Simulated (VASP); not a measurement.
# Na2S (Pnma) in VASP: electric field gradients with PBE

Aim: the electric field gradients of Na2S with PBE.

Program: VASP 6.6.1. These are calculated values, not measurements. Logs are shortened: lines on timing, memory, paths and dates and some standing lists are left out, and cuts for length are marked.

## Step 1: The cell of the first run

It takes space group Pnma (No. 62, orthorhombic). Conventional cell: a = 6.707 Å, b = 4.120 Å, c = 8.025 Å, α = 90.00°, β = 90.00°, γ = 90.00°. Within 3.4 Å of Na (site symmetry m) lie 4 S at 2.55 to 2.74 Å and 8 Na at 3.03 to 3.26 Å. Na (site symmetry m) has 5 S at 2.77 to 3.05 Å and 10 Na at 3.03 to 3.62 Å within 3.7 Å. Within 3.4 Å of S (site symmetry m) lie 9 Na at 2.55 to 3.05 Å.

## Step 2: Electric field gradients, PBE

Contents of INCAR:

```
SYSTEM = Na2S
  PREC = Accurate
  ENCUT = 520
  EDIFF = 1E-8
  ISMEAR = -5
  SIGMA = 0.1
  LREAL = .FALSE.
  LASPH = .TRUE.
  NELM = 100
  ALGO = Normal
  ISIF = 2
  LWAVE = .FALSE.
  LCHARG = .FALSE.
  GGA = PE
  LEFG = .TRUE.
  NBANDS = 52
```

Contents of KPOINTS:

```
regular mesh
0
G
  4 7 4
  0 0 0
```

Contents of POSCAR:

```
Na2S
1.0
    6.7070000000      0.0000000000      0.0000000000
    0.0000000000      4.1200000000      0.0000000000
    0.0000000000      0.0000000000      8.0250000000
Na S
8 4
Direct
    0.1517000000      0.2500000000      0.5758000000
    0.3483000000      0.7500000000      0.0758000000
    0.6517000000      0.2500000000      0.9242000000
    0.8483000000      0.7500000000      0.4242000000
    0.0173000000      0.2500000000      0.1851000000
    0.4827000000      0.7500000000      0.6851000000
    0.5173000000      0.2500000000      0.3149000000
    0.9827000000      0.7500000000      0.8149000000
    0.2457000000      0.2500000000      0.8843000000
    0.2543000000      0.7500000000      0.3843000000
    0.7457000000      0.2500000000      0.6157000000
    0.7543000000      0.7500000000      0.1157000000
```

Potentials or basis: VASP PAW PBE potentials, release 64 (Na_pv, S).

Command:

```console
$ cat potpaw_PBE.64/Na_pv/POTCAR potpaw_PBE.64/S/POTCAR > POTCAR
$ mpirun -np 1 vasp_std > vasp.out
```

OUTCAR:

```text
SYSTEM = Na2S
   PREC = Accurate
   ENCUT = 520
   EDIFF = 1E-8
   ISMEAR = -5
   LREAL = .FALSE.
   LASPH = .TRUE.
   NELM = 100
   ISIF = 2
   GGA = PE

 ion  position               nearest neighbor table
   1  0.152  0.250  0.576-   9 2.55  10 2.66  10 2.66  11 2.74
   2  0.348  0.750  0.076-  10 2.55   9 2.66   9 2.66  12 2.74
   3  0.652  0.250  0.924-  11 2.55  12 2.66  12 2.66   9 2.74
   4  0.848  0.750  0.424-  12 2.55  11 2.66  11 2.66  10 2.74
   5  0.017  0.250  0.185-  12 2.77  12 2.77
   6  0.483  0.750  0.685-  11 2.77  11 2.77
   7  0.517  0.250  0.315-  10 2.77  10 2.77
   8  0.983  0.750  0.815-   9 2.77   9 2.77
   9  0.246  0.250  0.884-   1 2.55   2 2.66   2 2.66   3 2.74   8 2.77   8 2.77
  10  0.254  0.750  0.384-   2 2.55   1 2.66   1 2.66   4 2.74   7 2.77   7 2.77
  11  0.746  0.250  0.616-   3 2.55   4 2.66   4 2.66   1 2.74   6 2.77   6 2.77
  12  0.754  0.750  0.116-   4 2.55   3 2.66   3 2.66   2 2.74   5 2.77   5 2.77

  LATTYP: Found a simple orthorhombic cell.
 ALAT       =     4.1200000000
 B/A-ratio  =     1.6279126214
 C/A-ratio  =     1.9478155340

  Lattice vectors:

 A1 = (   0.0000000000,  -4.1200000000,   0.0000000000)
 A2 = (   6.7070000000,   0.0000000000,   0.0000000000)
 A3 = (   0.0000000000,   0.0000000000,   8.0250000000)

Analysis of symmetry for initial positions (statically):
=====================================================================
 Subroutine PRICEL returns:
 Original cell was already a primitive cell.

 Routine SETGRP: Setting up the symmetry group for a
 simple orthorhombic supercell.

 Subroutine GETGRP returns: Found  8 space group operations
 (whereof  2 operations were pure point group operations)
 out of a pool of  8 trial point group operations.

The static configuration has the point symmetry S_2 .
 The point group associated with its full space group is D_2h.

Analysis of symmetry for dynamics (positions and initial velocities):
=====================================================================
 Subroutine PRICEL returns:
 Original cell was already a primitive cell.

 Routine SETGRP: Setting up the symmetry group for a
 simple orthorhombic supercell.

 Subroutine GETGRP returns: Found  8 space group operations
 (whereof  2 operations were pure point group operations)
 out of a pool of  8 trial point group operations.

The dynamic configuration has the point symmetry S_2 .
 The point group associated with its full space group is D_2h.

 Subroutine INISYM returns: Found  8 space group operations
 (whereof  2 operations are pure point group operations),
 and found     1 'primitive' translations

----------------------------------------------------------------------------------------

                                     Primitive cell

  volume of cell :     221.7535

  direct lattice vectors                    reciprocal lattice vectors
     6.707000000  0.000000000  0.000000000     0.149097957  0.000000000  0.000000000
     0.000000000  4.120000000  0.000000000     0.000000000  0.242718447  0.000000000
     0.000000000  0.000000000  8.025000000     0.000000000  0.000000000  0.124610592

  length of vectors
     6.707000000  4.120000000  8.025000000     0.149097957  0.242718447  0.124610592

  position of ions in fractional coordinates (direct lattice)
     0.151700000  0.250000000  0.575800000
     0.348300000  0.750000000  0.075800000
     0.651700000  0.250000000  0.924200000
     0.848300000  0.750000000  0.424200000
     0.017300000  0.250000000  0.185100000
     0.482700000  0.750000000  0.685100000
     0.517300000  0.250000000  0.314900000
     0.982700000  0.750000000  0.814900000
     0.245700000  0.250000000  0.884300000
     0.254300000  0.750000000  0.384300000
     0.745700000  0.250000000  0.615700000
     0.754300000  0.750000000  0.115700000

  ion indices of the primitive-cell ions
   primitive index   ion index
                 1           1
                 2           2
                 3           3
                 4           4
                 5           5
                 6           6
                 7           7
                 8           8
                 9           9
                10          10
                11          11
                12          12

----------------------------------------------------------------------------------------

 KPOINTS: regular mesh

Automatic generation of k-mesh.
 Grid dimensions read from file:
 generate k-points for:    4    7    4

 Generating k-lattice:
[... 63 lines left out ...]
   NELM   =    100;   NELMIN=  2; NELMDL= -5     # of ELM steps
   EDIFF  = 0.1E-07   stopping-criterion for ELM
   LREAL  =      F    real-space projection
   EDIFFG = 0.1E-06   stopping-criterion for IOM
   NSW    =      0    number of steps for IOM
   IBRION =     -1    ionic relax: 0-MD 1-quasi-New 2-CG
   NFREE  =      0    steps in history (QN), initial steepest desc. (CG)
   ISIF   =      2    stress and relaxation
   ISYM   =      2    0-nonsym 1-usesym 2-fastsym
   POTIM  = 0.5000    time-step for ionic-motion
   TEBEG  =    0.0;   TEEND  =   0.0 temperature during run
   PSTRESS=    0.0 pullay stress
   NELECT =      80.0000    total number of electrons
   NUPDOWN=      -1.0000    fix difference up-down
   EMIN   =  10.00;   EMAX   =-10.00  energy-range for DOS
   EFERMI =   0.00;   METHOD = LEGACY
   ISMEAR =    -5;   SIGMA  =   0.10  broadening in eV -4-tet -1-fermi 0-gaus
   EFERMI_NEDOS =   21; number of points for ismear=-14 and -15
   IALGO  =     38    algorithm
   IMIX   =      4    mixing-type and parameters
     AMIX     =   0.40;   BMIX     =  1.00
     AMIX_MAG =   1.60;   BMIX_MAG =  1.00
  volume/ion in A,a.u.               =      18.48       124.71
  Fermi-wavevector in a.u.,A,eV,Ry     =   1.165417  2.202319 18.479385  1.358197
  Thomas-Fermi vector in A             =   2.301943
   LORBIT       =      0    0 simple, 1 ext, 2 COOP (PROOUT), +10 PAW based schemes
   GGA     = PE    functional components
   LHFCALC =     F    Hartree Fock is set to
   AEXX    =    0.0000 exact exchange contribution
   IVDW    =     0    specifies the selected vdW correction
   LEPSILON=     F    determine dielectric tensor
   LRPA    =     F    only Hartree local field effects (RPA)
 non-spin polarized calculation
 Fermi weights with tetrahedron method with Bloechl corrections
  energy-cutoff  :      520.00
  volume of cell :      221.75
 maximum number of plane-waves:      6022
 NGX is ok and might be reduce to    50
   NGX = 25   NGY = 15   NGZ = 29

 number of electron      79.9999995 magnetization

 Free energy of the ion-electron system (eV)
  ---------------------------------------------------
  ext. energy  EPLUGINS =         0.00000000
  ---------------------------------------------------
  free energy    TOTEN  =       -38.63485482 eV

  energy without entropy =      -38.63485482  energy(sigma->0) =      -38.63485482

 E-fermi :   1.9120     XC(G=0):  -8.8790

 val. band max:        1.8464989049   @ k =   0.0000   0.0000   0.0000
 cond. band min:       4.5100594084   @ k =   0.0000   0.0000   0.0000
 fundamental gap:      2.6635605035
 Fermi energy:         1.9120037329

 k-point     1 :       0.0000    0.0000    0.0000
  band No.  band energies     occupation
      1     -20.8681      2.00000
      2     -20.8661      2.00000
      3     -20.8652      2.00000
      4     -20.8531      2.00000
      5     -20.8329      2.00000
      6     -20.8218      2.00000
[... 1309 lines left out ...]
     51       9.8105      0.00000
     52       9.8105      0.00000

 [... further k-points ...]

------------------------ aborting loop because EDIFF is reached ----------------------------------------

  FORCE on cell =-STRESS in cart. coord.  units (eV):
  Direction    XX          YY          ZZ          XY          YZ          ZX
  --------------------------------------------------------------------------------------
  -------------------------------------------------------------------------------------
  Total        8.1525316      8.8824568     10.2166298      0.0000000      0.0000000      0.0000000
  in kB       58.9023351     64.1760708     73.8155188      0.0000000      0.0000000      0.0000000
  external PRESSURE =      65.6313083 kB  Pullay stress =       0.0000000 kB

 VOLUME and BASIS-vectors are now :
 -----------------------------------------------------------------------------
  energy-cutoff  :      520.00
  volume of cell :      221.75
      direct lattice vectors                 reciprocal lattice vectors
     6.707000000  0.000000000  0.000000000     0.149097957  0.000000000  0.000000000
     0.000000000  4.120000000  0.000000000     0.000000000  0.242718447  0.000000000
     0.000000000  0.000000000  8.025000000     0.000000000  0.000000000  0.124610592

 POSITION                                       TOTAL-FORCE (eV/Angst)
 -----------------------------------------------------------------------------------
      1.01745      1.03000      4.62080         0.017273     -0.000000     -0.301187
      2.33605      3.09000      0.60830        -0.017273     -0.000000     -0.301187
      4.37095      1.03000      7.41670         0.017273      0.000000      0.301187
      5.68955      3.09000      3.40420        -0.017273     -0.000000      0.301187
      0.11603      1.03000      1.48543         0.204654     -0.000000     -0.153100
      3.23747      3.09000      5.49793        -0.204654     -0.000000     -0.153100
      3.46953      1.03000      2.52707         0.204654     -0.000000      0.153100
      6.59097      3.09000      6.53957        -0.204654     -0.000000      0.153100
      1.64791      1.03000      7.09651         0.259859      0.000000      0.341710
      1.70559      3.09000      3.08401        -0.259859      0.000000      0.341710
      5.00141      1.03000      4.94099         0.259859     -0.000000     -0.341710
      5.05909      3.09000      0.92849        -0.259859      0.000000     -0.341710
 -----------------------------------------------------------------------------------
    total drift:                               -0.000000     -0.000000     -0.000000

  FREE ENERGIE OF THE ION-ELECTRON SYSTEM (eV)
  ---------------------------------------------------
  free  energy   TOTEN  =       -38.6348548154 eV

  energy  without entropy=      -38.6348548154  energy(sigma->0) =      -38.63485482

 Electric field gradients (V/A^2)
---------------------------------------------------------------------
 ion       V_xx      V_yy      V_zz      V_xy      V_xz      V_yz
---------------------------------------------------------------------
   1       6.362     4.197   -10.559    -0.000     1.709     0.000
   2       6.362     4.197   -10.559    -0.000    -1.709     0.000
   3       6.362     4.197   -10.559    -0.000    -1.709     0.000
   4       6.362     4.197   -10.559     0.000     1.709    -0.000
   5      -1.403    -5.811     7.214    -0.000    -4.224    -0.000
   6      -1.403    -5.811     7.214    -0.000     4.224    -0.000
   7      -1.403    -5.811     7.214    -0.000     4.224     0.000
   8      -1.403    -5.811     7.214     0.000    -4.224    -0.000
   9      -4.372     0.171     4.201     0.000    -2.264    -0.000
  10      -4.372     0.171     4.201    -0.000     2.264    -0.000
  11      -4.372     0.171     4.201     0.000     2.264    -0.000
  12      -4.372     0.171     4.201     0.000    -2.264     0.000
---------------------------------------------------------------------

 Electric field gradients after diagonalization (V/A^2)
 (convention: |V_zz| > |V_xx| > |V_yy|)
----------------------------------------------------------------------
 ion       V_xx      V_yy      V_zz     asymmetry (V_yy - V_xx)/ V_zz
----------------------------------------------------------------------
   1       6.533     4.197   -10.730       0.218
   2       6.533     4.197   -10.730       0.218
   3       6.533     4.197   -10.730       0.218
   4       6.533     4.197   -10.730       0.218
   5      -5.811    -3.128     8.939       0.300
   6      -5.811    -3.128     8.939       0.300
   7      -5.811    -3.128     8.939       0.300
   8      -5.811    -3.128     8.939       0.300
   9       4.763     0.171    -4.934       0.931
  10       4.763     0.171    -4.934       0.931
  11       4.763     0.171    -4.934       0.931
  12       4.763     0.171    -4.934       0.931
----------------------------------------------------------------------

           NMR quadrupolar parameters

 Cq : quadrupolar parameter    Cq=e*Q*V_zz/h
 eta: asymmetry parameters     (V_yy - V_xx)/ V_zz
 Q  : nuclear electric quadrupole moment in mb (millibarn)
----------------------------------------------------------------------
 ion       Cq(MHz)       eta       Q (mb)
----------------------------------------------------------------------
   1      -0.026       0.218       1.000
   2      -0.026       0.218       1.000
   3      -0.026       0.218       1.000
   4      -0.026       0.218       1.000
   5       0.022       0.300       1.000
   6       0.022       0.300       1.000
   7       0.022       0.300       1.000
   8       0.022       0.300       1.000
   9      -0.012       0.931       1.000
  10      -0.012       0.931       1.000
  11      -0.012       0.931       1.000
  12      -0.012       0.931       1.000
----------------------------------------------------------------------
```

Run time: 5.5 min. Hardware: 1 thread of Intel Xeon Platinum 8488C (Sapphire Rapids), shared host; peak memory 0.47 GiB.

Results:

| Item | Value |
| --- | --- |
| Free energy | -38.6349 eV |
| Pressure | 6.6 GPa |
| Largest force | 0.429 eV/Å |
| Band gap on the k mesh | 2.66 eV |
| Largest electric field gradient by atom | Na -10.7, +8.9 (each value once); S -4.9 V/Å² |

Forces in eV/Å, atoms in the order of the input:
```
Na   0.017  0.000 -0.301
Na  -0.017  0.000 -0.301
Na   0.017  0.000  0.301
Na  -0.017  0.000  0.301
Na   0.205  0.000 -0.153
Na  -0.205  0.000 -0.153
Na   0.205  0.000  0.153
Na  -0.205  0.000  0.153
S    0.260  0.000  0.342
S   -0.260  0.000  0.342
S    0.260  0.000 -0.342
S   -0.260  0.000 -0.342
```

Levels at points of the mesh, in eV from the valence-band top:
| k point | band 37 | band 38 | band 39 | band 40 | band 41 | band 42 | band 43 | band 44 |
| --- | --- | --- | --- | --- | --- | --- | --- | --- |
| (0.00, 0.00, 0.00) | -0.33 | -0.24 | -0.23 | 0.00 | 2.66 | 4.32 | 4.70 | 5.59 |
| (0.50, 0.00, 0.00) | -0.46 | -0.46 | -0.29 | -0.29 | 4.07 | 4.07 | 4.41 | 4.41 |
| (0.00, 0.00, 0.50) | -0.32 | -0.32 | -0.21 | -0.21 | 4.07 | 4.07 | 5.54 | 5.54 |
| (0.50, 0.00, 0.50) | -0.39 | -0.39 | -0.36 | -0.36 | 4.60 | 4.60 | 4.73 | 4.73 |

Electric field gradients, principal values (V/Å²):
```tsv
atom	least	middle	greatest (by size)
1 Na	4.197	6.533	-10.730
2 Na	4.197	6.533	-10.730
3 Na	4.197	6.533	-10.730
4 Na	4.197	6.533	-10.730
5 Na	-3.128	-5.811	8.939
6 Na	-3.128	-5.811	8.939
7 Na	-3.128	-5.811	8.939
8 Na	-3.128	-5.811	8.939
9 S	0.171	4.763	-4.934
10 S	0.171	4.763	-4.934
11 S	0.171	4.763	-4.934
12 S	0.171	4.763	-4.934
```

Caveat: the cell stands under pressure; without QUAD_EFG the Cq values of the log hold for a quadrupole moment of 1 mb, not for the nuclei.
